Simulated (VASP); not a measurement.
# AsIr (F-43m) in VASP: single point with LDA+U

Aim: the single point of AsIr with LDA+U.

All numbers are computed with VASP 6.6.1; they aren't measurements. Logs are shortened: lines on timing, memory, paths and dates and some standing lists are left out, and cuts for length are marked.

### Step 1. The cell of the first run

It takes space group F-43m (No. 216, cubic). The conventional cell has a = 5.721 Å, b = 5.721 Å, c = 5.721 Å, α = 90.00°, β = 90.00°, γ = 90.00°. Ir (site symmetry -43m) has 4 As at 2.48 Å within 3.3 Å. Within 3.3 Å of As (site symmetry -43m) lie 4 Ir at 2.48 Å.

### Step 2. Single point, LDA+U, collinear spin

The input, INCAR:

```
SYSTEM = AsIr
ALGO = Normal ; EDIFF = 1E-6
ENCUT = 500 ; GGA_COMPAT = .False.
ISIF = 2 ; ISMEAR = -1
ISPIN = 2 ; LASPH = .True.
LCHARG = .False. ; LDAU = .True.
LDAUJ = 0 0 ; LDAUL = 2 -1
LDAUPRINT = 1 ; LDAUTYPE = 2
LDAUU = 1.98 0 ; LMAXMIX = 4
LORBIT = 11 ; LREAL = .False.
LWAVE = .False. ; MAGMOM = 4 4 0 0
NBANDS = 26 ; NELM = 200
PREC = Accurate ; SIGMA = 0.1
```

The input, KPOINTS:

```
k-points
0
Gamma
  6 6 4
  0 0 0
```

The input, POSCAR:

```
AsIr
1.0
    2.8604060600      2.8604060600      0.0000000000
   -2.8604060600      2.8604060600      0.0000000000
    0.0000000000      0.0000000000      5.7208121100
Ir As
2 2
Direct
    0.0000000000      0.0000000000      0.0000000000
    0.5000000000      0.5000000000      0.5000000000
    0.5000000000      0.0000000000      0.2500000000
    0.0000000000      0.5000000000      0.7500000000
```

Potentials or basis: VASP PAW LDA potentials, release 64 (Ir, As).

Command:

```console
cat potpaw_LDA.64/Ir/POTCAR potpaw_LDA.64/As/POTCAR > POTCAR
mpirun -np 1 vasp_std > vasp.out
```

OUTCAR:

```text
SYSTEM = AsIr
   EDIFF = 1E-6
   ENCUT = 500
   ISIF = 2
   ISMEAR = -1
   ISPIN = 2
   LASPH = .True.
   LORBIT = 11
   LREAL = .False.
   NELM = 200
   PREC = Accurate

 ion  position               nearest neighbor table
   1  0.000  0.000  0.000-   3 2.48   4 2.48   4 2.48   3 2.48
   2  0.500  0.500  0.500-   3 2.48   4 2.48   3 2.48   4 2.48
   3  0.500  0.000  0.250-   1 2.48   2 2.48   2 2.48   1 2.48
   4  0.000  0.500  0.750-   1 2.48   2 2.48   1 2.48   2 2.48

  LATTYP: Found a simple tetragonal cell.
 ALAT       =     4.0452250439
 C/A-ratio  =     1.4142135599

  Lattice vectors:

 A1 = (   2.8604060600,   2.8604060600,   0.0000000000)
 A2 = (  -2.8604060600,   2.8604060600,   0.0000000000)
 A3 = (   0.0000000000,   0.0000000000,   5.7208121100)

Analysis of symmetry for initial positions (statically):
=====================================================================
 Subroutine PRICEL returns following result:

  LATTYP: Found a face centered cubic cell.
 ALAT       =     5.7208121150
[... 12 lines left out ...]
 Subroutine GETGRP returns: Found  8 space group operations
 (whereof  8 operations were pure point group operations)
 out of a pool of 16 trial point group operations.

The static configuration has the point symmetry D_2d.

Analysis of symmetry for dynamics (positions and initial velocities):
=====================================================================
 Subroutine PRICEL returns following result:

  LATTYP: Found a face centered cubic cell.
 ALAT       =     5.7208121150
[... 12 lines left out ...]
 Subroutine GETGRP returns: Found  8 space group operations
 (whereof  8 operations were pure point group operations)
 out of a pool of 16 trial point group operations.

The dynamic configuration has the point symmetry D_2d.

Analysis of structural, dynamic, and magnetic symmetry:
=====================================================================
 Subroutine PRICEL returns following result:

  LATTYP: Found a face centered cubic cell.
 ALAT       =     5.7208121150
[... 12 lines left out ...]
 Subroutine GETGRP returns: Found  8 space group operations
 (whereof  8 operations were pure point group operations)
 out of a pool of 16 trial point group operations.

The overall configuration has the point symmetry D_2d.

 Subroutine INISYM returns: Found  8 space group operations
 (whereof  8 operations are pure point group operations),
 and found     2 'primitive' translations

----------------------------------------------------------------------------------------

                                     Primitive cell

  volume of cell :      46.8072

  direct lattice vectors                    reciprocal lattice vectors
     0.000000000 -2.860406060 -2.860406055    -0.174800357 -0.174800357 -0.174800357
     2.860406060  0.000000000 -2.860406055     0.174800357  0.174800357 -0.174800357
     2.860406060 -2.860406060  0.000000000     0.174800357 -0.174800357  0.174800357

  length of vectors
     4.045225040  4.045225040  4.045225044     0.302763099  0.302763099  0.302763099

  position of ions in fractional coordinates (direct lattice)
     0.000000000  0.000000000  0.000000000
     0.250000000  0.250000000  0.250000000

  ion indices of the primitive-cell ions
   primitive index   ion index
                 1           1
                 2           3

----------------------------------------------------------------------------------------

 KPOINTS: k-points

Automatic generation of k-mesh.
 Grid dimensions read from file:
 generate k-points for:    6    6    4

 Generating k-lattice:

  Cartesian coordinates                     Fractional coordinates (reciprocal lattice)
     0.029133393  0.029133393  0.000000000     0.166666667  0.000000000  0.000000000
    -0.029133393  0.029133393  0.000000000     0.000000000  0.166666667  0.000000000
     0.000000000  0.000000000  0.043700089     0.000000000  0.000000000  0.250000000

  Length of vectors
     0.041200839  0.041200839  0.043700089

[... 69 lines left out ...]
   EFERMI_NEDOS =   21; number of points for ismear=-14 and -15
   IALGO  =     38    algorithm
   IMIX   =      4    mixing-type and parameters
     AMIX     =   0.40;   BMIX     =  1.00
     AMIX_MAG =   1.60;   BMIX_MAG =  1.00
  volume/ion in A,a.u.               =      23.40       157.94
  Fermi-wavevector in a.u.,A,eV,Ry     =   1.094829  2.068928 16.308645  1.198652
  Thomas-Fermi vector in A             =   2.231142
   LORBIT       =     11    0 simple, 1 ext, 2 COOP (PROOUT), +10 PAW based schemes
 LDA+U is selected, type is set to LDAUTYPE =  2
   angular momentum for each species LDAUL =     2   -1
   U (eV)           for each species LDAUU =   2.0  0.0
   J (eV)           for each species LDAUJ =   0.0  0.0
   GGA     = CA    functional components
   LHFCALC =     F    Hartree Fock is set to
   AEXX    =    0.0000 exact exchange contribution
   IVDW    =     0    specifies the selected vdW correction
   LEPSILON=     F    determine dielectric tensor
   LRPA    =     F    only Hartree local field effects (RPA)
 spin polarized calculation
  energy-cutoff  :      500.00
  volume of cell :       93.61
 maximum number of plane-waves:      2405
 NGX is ok and might be reduce to    30

 number of electron      27.9999997 magnetization      -0.0138906

atom =   1  type =  1  l = 2

 onsite density matrix

spin component  1

  0.6894  0.0000 -0.0000  0.0000 -0.0000
  0.0000  0.6904  0.0000  0.0000  0.0000
 -0.0000  0.0000  0.8107 -0.0000 -0.0000
  0.0000  0.0000 -0.0000  0.6904 -0.0000
 -0.0000  0.0000 -0.0000 -0.0000  0.8076

spin component  2

  0.6894  0.0000 -0.0000 -0.0000 -0.0000
  0.0000  0.6904  0.0000  0.0000  0.0000
 -0.0000  0.0000  0.8107 -0.0000 -0.0000
 -0.0000  0.0000 -0.0000  0.6904 -0.0000
 -0.0000  0.0000 -0.0000 -0.0000  0.8076

 occupancies and eigenvectors

  o =  0.6894  v =  0.0000  0.0000  0.0000  0.0000  0.0000  1.0000  0.0000  0.0000  0.0000  0.0000      0.0000  0.0000  0.0000  0.0000  0.0000  0.0000  0.0000  0.0000  0.0000  0.0000
  o =  0.6894  v =  1.0000  0.0000  0.0000  0.0000  0.0000  0.0000  0.0000  0.0000  0.0000  0.0000      0.0000  0.0000  0.0000  0.0000  0.0000  0.0000  0.0000  0.0000  0.0000  0.0000
  o =  0.6904  v =  0.0000  0.0000  0.0000  0.0000  0.0000  0.0000 -0.9996 -0.0000 -0.0288 -0.0000      0.0000  0.0000  0.0000  0.0000  0.0000  0.0000  0.0000  0.0000  0.0000  0.0000
  o =  0.6904  v =  0.0000  0.0000  0.0000  0.0000  0.0000  0.0000 -0.0288 -0.0000  0.9996  0.0000      0.0000  0.0000  0.0000  0.0000  0.0000  0.0000  0.0000  0.0000  0.0000  0.0000
  o =  0.6904  v =  0.0000  0.0407 -0.0000 -0.9992  0.0000  0.0000  0.0000  0.0000  0.0000  0.0000      0.0000  0.0000  0.0000  0.0000  0.0000  0.0000  0.0000  0.0000  0.0000  0.0000
  o =  0.6904  v =  0.0000  0.9992  0.0000  0.0407  0.0000  0.0000  0.0000  0.0000  0.0000  0.0000      0.0000  0.0000  0.0000  0.0000  0.0000  0.0000  0.0000  0.0000  0.0000  0.0000
  o =  0.8076  v =  0.0000  0.0000  0.0000  0.0000  0.0000  0.0000  0.0000  0.0000  0.0000 -1.0000      0.0000  0.0000  0.0000  0.0000  0.0000  0.0000  0.0000  0.0000  0.0000  0.0000
  o =  0.8076  v =  0.0000  0.0000 -0.0000 -0.0000 -1.0000  0.0000  0.0000  0.0000  0.0000  0.0000      0.0000  0.0000  0.0000  0.0000  0.0000  0.0000  0.0000  0.0000  0.0000  0.0000
  o =  0.8107  v =  0.0000  0.0000  0.0000  0.0000  0.0000  0.0000 -0.0000  1.0000  0.0000  0.0000      0.0000  0.0000  0.0000  0.0000  0.0000  0.0000  0.0000  0.0000  0.0000  0.0000
  o =  0.8107  v =  0.0000 -0.0000  1.0000 -0.0000 -0.0000  0.0000  0.0000  0.0000  0.0000  0.0000      0.0000  0.0000  0.0000  0.0000  0.0000  0.0000  0.0000  0.0000  0.0000  0.0000

atom =   2  type =  1  l = 2

 onsite density matrix

spin component  1

  0.6894 -0.0000 -0.0000  0.0000 -0.0000
 -0.0000  0.6904  0.0000  0.0000 -0.0000
 -0.0000  0.0000  0.8107 -0.0000  0.0000
  0.0000  0.0000 -0.0000  0.6904  0.0000
 -0.0000 -0.0000  0.0000  0.0000  0.8076

spin component  2

  0.6894 -0.0000 -0.0000  0.0000 -0.0000
 -0.0000  0.6904  0.0000  0.0000 -0.0000
 -0.0000  0.0000  0.8107 -0.0000  0.0000
  0.0000  0.0000 -0.0000  0.6904  0.0000
 -0.0000 -0.0000  0.0000  0.0000  0.8076

 occupancies and eigenvectors

  o =  0.6894  v =  0.0000  0.0000  0.0000  0.0000  0.0000  1.0000  0.0000  0.0000  0.0000  0.0000      0.0000  0.0000  0.0000  0.0000  0.0000  0.0000  0.0000  0.0000  0.0000  0.0000
  o =  0.6894  v =  1.0000  0.0000  0.0000  0.0000  0.0000  0.0000  0.0000  0.0000  0.0000  0.0000      0.0000  0.0000  0.0000  0.0000  0.0000  0.0000  0.0000  0.0000  0.0000  0.0000
  o =  0.6904  v =  0.0000  0.0000  0.0000  0.0000  0.0000  0.0000  0.9687  0.0000 -0.2484  0.0000      0.0000  0.0000  0.0000  0.0000  0.0000  0.0000  0.0000  0.0000  0.0000  0.0000
  o =  0.6904  v =  0.0000  0.0000  0.0000  0.0000  0.0000  0.0000 -0.2484  0.0000 -0.9687 -0.0000      0.0000  0.0000  0.0000  0.0000  0.0000  0.0000  0.0000  0.0000  0.0000  0.0000
  o =  0.6904  v =  0.0000 -0.7385  0.0000 -0.6742 -0.0000  0.0000  0.0000  0.0000  0.0000  0.0000      0.0000  0.0000  0.0000  0.0000  0.0000  0.0000  0.0000  0.0000  0.0000  0.0000
  o =  0.6904  v =  0.0000  0.6742 -0.0000 -0.7385  0.0000  0.0000  0.0000  0.0000  0.0000  0.0000      0.0000  0.0000  0.0000  0.0000  0.0000  0.0000  0.0000  0.0000  0.0000  0.0000
  o =  0.8076  v =  0.0000  0.0000  0.0000  0.0000  0.0000  0.0000  0.0000  0.0000  0.0000 -1.0000      0.0000  0.0000  0.0000  0.0000  0.0000  0.0000  0.0000  0.0000  0.0000  0.0000
  o =  0.8076  v =  0.0000  0.0000  0.0000  0.0000 -1.0000  0.0000  0.0000  0.0000  0.0000  0.0000      0.0000  0.0000  0.0000  0.0000  0.0000  0.0000  0.0000  0.0000  0.0000  0.0000
  o =  0.8107  v =  0.0000  0.0000  0.0000  0.0000  0.0000  0.0000 -0.0000  1.0000  0.0000  0.0000      0.0000  0.0000  0.0000  0.0000  0.0000  0.0000  0.0000  0.0000  0.0000  0.0000
  o =  0.8107  v =  0.0000  0.0000  1.0000  0.0000  0.0000  0.0000  0.0000  0.0000  0.0000  0.0000      0.0000  0.0000  0.0000  0.0000  0.0000  0.0000  0.0000  0.0000  0.0000  0.0000

 number of electron      27.9999997 magnetization       0.0000985

 Free energy of the ion-electron system (eV)
  ---------------------------------------------------
  ext. energy  EPLUGINS =         0.00000000
  ---------------------------------------------------
  free energy    TOTEN  =       -26.34504860 eV

  energy without entropy =      -26.25280743  energy(sigma->0) =      -26.29892802

 E-fermi :   3.7879     XC(G=0): -10.2847

 val. band max:        3.7699539436   @ k =   0.3333   0.0000   0.2500
 cond. band min:       3.8360532646   @ k =   0.5000   0.3333   0.0000
 fundamental gap:      0.0660993210
 Fermi energy:         3.7879361215

 spin component 1

 k-point     1 :       0.0000    0.0000    0.0000
  band No.  band energies     occupation
      1      -8.4365      1.00000
      2      -7.0965      1.00000
      3      -1.7010      1.00000
      4      -0.5588      1.00000
      5      -0.5568      1.00000
      6      -0.5568      1.00000
[... 1385 lines left out ...]
     25      13.0887      0.00000
     26      13.0887      0.00000

 [... further k-points ...]
[... 5 lines left out ...]
  --------------------------------------------------------------------------------------
  -------------------------------------------------------------------------------------
  Total      -10.6599292    -10.6599292    -10.7942503      0.0000000     -0.0000000      0.0000000
  in kB     -182.4407471   -182.4407471   -184.7396044      0.0000000     -0.0000000      0.0000000
  external PRESSURE =    -183.2070329 kB  Pullay stress =       0.0000000 kB

 VOLUME and BASIS-vectors are now :
 -----------------------------------------------------------------------------
  energy-cutoff  :      500.00
  volume of cell :       93.61
      direct lattice vectors                 reciprocal lattice vectors
     2.860406060  2.860406060  0.000000000     0.174800357  0.174800357  0.000000000
    -2.860406060  2.860406060  0.000000000    -0.174800357  0.174800357  0.000000000
     0.000000000  0.000000000  5.720812110     0.000000000  0.000000000  0.174800357

 POSITION                                       TOTAL-FORCE (eV/Angst)
 -----------------------------------------------------------------------------------
      0.00000      0.00000      0.00000         0.000000     -0.000000     -0.000000
      0.00000      2.86041      2.86041         0.000000      0.000000     -0.000000
      1.43020      1.43020      1.43020         0.000000     -0.000000     -0.000000
     -1.43020      1.43020      4.29061        -0.000000     -0.000000      0.000000
 -----------------------------------------------------------------------------------
    total drift:                                0.000000     -0.000000     -0.000000

  FREE ENERGIE OF THE ION-ELECTRON SYSTEM (eV)
  ---------------------------------------------------
  free  energy   TOTEN  =       -26.3450486003 eV

  energy  without entropy=      -26.2528074334  energy(sigma->0) =      -26.29892802

 total charge

# of ion       s       p       d       tot
------------------------------------------
    1        0.638   0.362   7.316   8.315
    2        0.638   0.362   7.316   8.315
    3        1.222   1.395   0.092   2.709
    4        1.222   1.395   0.092   2.709
--------------------------------------------------
tot          3.720   3.514  14.815  22.049

 magnetization (x)

# of ion       s       p       d       tot
------------------------------------------
    1        0.000   0.000   0.000   0.000
    2        0.000   0.000   0.000   0.000
    3        0.000  -0.000  -0.000  -0.000
    4        0.000  -0.000  -0.000  -0.000
--------------------------------------------------
tot          0.000  -0.000   0.000   0.000
```

Run time: 2.1 min. Hardware: 1 thread of Intel Xeon 8481C, shared host; peak memory 0.24 GiB.

Results:

| Item | Value |
| --- | --- |
| Free energy | -26.3450 eV |
| Pressure | -18.3 GPa |
| Band gap on the k mesh | zero (filled and empty bands overlap) |
| Net moment | 0.00 μB per cell |
| Valence electrons inside the program's atomic spheres | Ir 8.31; As 2.71 |

Levels at points of the mesh, in eV from the Fermi level:
Spin up:
| k point | band 10 | band 11 | band 12 | band 13 | band 14 | band 15 | band 16 | band 17 | band 18 | band 19 |
| --- | --- | --- | --- | --- | --- | --- | --- | --- | --- | --- |
| (0.00, 0.00, 0.00) | -2.16 | -2.10 | -1.74 | -1.60 | -0.11 | -0.11 | 2.32 | 4.34 | 4.35 | 4.35 |
| (0.50, 0.00, 0.00) | -2.28 | -1.96 | -1.96 | -0.46 | -0.46 | 0.36 | 0.36 | 2.50 | 2.50 | 5.83 |
| (0.50, 0.50, 0.00) | -2.10 | -1.74 | -1.74 | -1.60 | -1.60 | -0.11 | -0.11 | -0.11 | -0.11 | 5.57 |
| (0.00, 0.00, 0.50) | -2.53 | -1.96 | -1.96 | 1.36 | 1.36 | 1.91 | 1.91 | 1.91 | 1.91 | 4.90 |
| (0.50, 0.00, 0.50) | -1.93 | -1.93 | -1.93 | -1.55 | -1.55 | 2.21 | 2.21 | 2.21 | 2.21 | 4.04 |
| (0.50, 0.50, 0.50) | -2.14 | -1.70 | -1.70 | -1.69 | -1.69 | -0.63 | -0.63 | 0.78 | 0.78 | 7.55 |
Spin down:
```
           k point  band 10  band 11  band 12  band 13  band 14  band 15  band 16  band 17  band 18  band 19
(0.00, 0.00, 0.00)    -2.16    -2.10    -1.74    -1.60    -0.11    -0.11     2.32     4.34     4.35     4.35
(0.50, 0.00, 0.00)    -2.28    -1.96    -1.96    -0.46    -0.46     0.36     0.36     2.50     2.50     5.83
(0.50, 0.50, 0.00)    -2.10    -1.74    -1.74    -1.60    -1.60    -0.11    -0.11    -0.11    -0.11     5.57
(0.00, 0.00, 0.50)    -2.53    -1.96    -1.96     1.36     1.36     1.91     1.91     1.91     1.91     4.90
(0.50, 0.00, 0.50)    -1.93    -1.93    -1.93    -1.55    -1.55     2.21     2.21     2.21     2.21     4.04
(0.50, 0.50, 0.50)    -2.13    -1.70    -1.70    -1.69    -1.69    -0.63    -0.63     0.78     0.78     7.55
```

Eigenvalues of the final occupation matrices:
```tsv
site	spin	trace	eigenvalues
site 1 d	1	3.69	0.69 0.69 0.69 0.81 0.81
site 1 d	2	3.69	0.69 0.69 0.69 0.81 0.81
site 2 d	1	3.69	0.69 0.69 0.69 0.81 0.81
site 2 d	2	3.69	0.69 0.69 0.69 0.81 0.81
```

Caveat: the cell stands under tension; spin-orbit coupling is left out, which moves the levels of the heavy elements; the U is typed as a test and isn't derived for this compound.

The gap in the log of VASP goes by the Fermi energy; the results here count the filled bands.